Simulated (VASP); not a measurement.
Ti4PdS8: single point with PBEsol

The system is Ti4PdS8, a slab with vacuum.

```
Ti S Pd
1.0
     6.82000    0.00000    0.00000
    -3.41000    5.90629    0.00000
     0.00000    0.00000   14.90000
Ti S Pd
4 8 1
Cartesian
  0.0277 0.1197 2.6030
  -1.6977 3.0602 2.3831
  3.4034 0.0800 2.5040
  1.6833 3.0634 2.5020
  1.7274 1.1009 3.9449
  0.0498 2.0313 1.1100
  0.0226 4.0539 3.9084
  -1.7152 5.0894 1.1102
  5.0337 1.2610 3.9259
  3.4229 2.0800 1.0813
  3.5180 3.8842 3.9254
  1.7288 5.0396 1.1663
  5.9450 -0.4013 5.0755
```

```json
{"Program": "VASP 6.6.1", "Task": "single point", "Functional": "PBEsol", "Potentials or basis": "VASP PAW PBE potentials, release 64 (Ti_sv, S, Pd)", "Cutoff": "400 eV", "k mesh": "4 × 4 × 1", "Occupations": "gaussian, width 0.15 eV", "Spin": "no spin polarisation", "Dipole correction": "no", "Further INCAR settings": "ALGO = Normal; EDIFF = 1e-06; NBANDS = 65; NELMDL = -8"}
```

```yaml
Largest_force: 0.055 eV/Å
Band_gap_on_the_k_mesh: 0.19 eV (least direct gap 0.22 eV)
```

Forces on the atoms (eV/Å):
```
Ti  -0.002  0.000 -0.001
Ti   0.003  0.004 -0.002
Ti  -0.005 -0.004 -0.004
Ti  -0.009 -0.004 -0.001
S    0.001  0.000  0.023
S   -0.007 -0.003 -0.023
S   -0.005 -0.003  0.021
S   -0.005 -0.006 -0.023
S   -0.009  0.001  0.026
S   -0.002 -0.002 -0.022
S   -0.001 -0.010  0.026
S   -0.004 -0.001 -0.028
Pd   0.047  0.027  0.009
```

Levels at points of the mesh, in eV from the valence-band top:
```tsv
k point	band 50	band 51	band 52	band 53	band 54	band 55	band 56	band 57
(0.00, 0.00, 0.00)	-0.91	-0.69	-0.34	0.00	0.22	0.33	0.48	0.51
(0.50, 0.00, 0.00)	-1.01	-1.00	-0.41	-0.27	0.38	0.60	0.93	1.03
(0.00, 0.50, 0.00)	-1.06	-0.95	-0.70	-0.51	0.39	0.43	0.99	1.08
(0.50, 0.50, 0.00)	-1.06	-0.95	-0.70	-0.51	0.39	0.43	0.99	1.09
```

It took 20 min on 1 thread of Oxide Virtual Turin-like Processor, with other jobs on the host, peak memory 0.57 GiB.

Caveat: there is no dipole correction, which matters where the two faces differ; the PAW data sets were made with another functional, which shifts forces and pressure a little.
